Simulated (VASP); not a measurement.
A run of VASP 6.6.1 is set up as follows.

INCAR

```
PREC = Accurate
ENCUT = 520
EDIFF = 1E-6
ISMEAR = -1
SIGMA = 0.02
LREAL = False
LASPH = True
NELM = 80
ALGO = Normal
ISIF = 2
LWAVE = False
LCHARG = False
GGA = PS
NBANDS = 48
```

KPOINTS

```
Automatic mesh
0
Gamma
  6 6 4
```

File POSCAR:

```
TiSi3O8
1.0
    3.0605409945     -3.0125911772      0.0000000000
    3.0605409945      3.0125911772      0.0000000000
    0.0000000000      0.0000000000      5.5106260107
Si O Ti
3 8 1
Direct
    0.5000000000      0.5000000000      0.0000000000
    0.0000000000      0.0000000000      0.7554472224
    0.0000000000      0.0000000000      0.2445527776
    0.1946981979      0.1946981979      0.0000000000
    0.8053018021      0.8053018021      0.0000000000
    0.7006940906      0.2993059094      0.7671730122
    0.2993059094      0.7006940906      0.7671730122
    0.1820836189      0.1820836189      0.5000000000
    0.8179163811      0.8179163811      0.5000000000
    0.7006940906      0.2993059094      0.2328269878
    0.2993059094      0.7006940906      0.2328269878
    0.5000000000      0.5000000000      0.5000000000
```

Potentials or basis: VASP PAW PBE potentials, release 64 (Si, O, Ti_sv).

Command:

```bash
$ cat potpaw_PBE.64/Si/POTCAR potpaw_PBE.64/O/POTCAR potpaw_PBE.64/Ti_sv/POTCAR > POTCAR
$ mpirun -np 1 vasp_std > vasp.out
```

Q: Estimate the pressure.

A: 0.6 GPa.

Q: Predict the band gap on the k mesh.

A: 1.72 eV.

Q: Estimate the largest force.

A: 0.038 eV/Å.

Forces in eV/Å, atoms in the order of the input:
```
Si   0.000  0.000  0.000
Si   0.000  0.000 -0.011
Si   0.000  0.000  0.011
O    0.036  0.000  0.000
O   -0.036  0.000  0.000
O    0.000 -0.038  0.003
O    0.000  0.038  0.003
O    0.006  0.000  0.000
O   -0.006  0.000  0.000
O    0.000 -0.038 -0.003
O    0.000  0.038 -0.003
Ti   0.000  0.000  0.000
```

Caveat: the PAW data sets were made with another functional, which shifts forces and pressure a little. A k mesh can miss the band edges.

Timing: the PBEsol single point behind this (12 atoms in its input) took 96 s of wall time on one MPI rank of Intel Xeon Platinum 8488C (Sapphire Rapids). The host was shared with other jobs, which can slow a run.
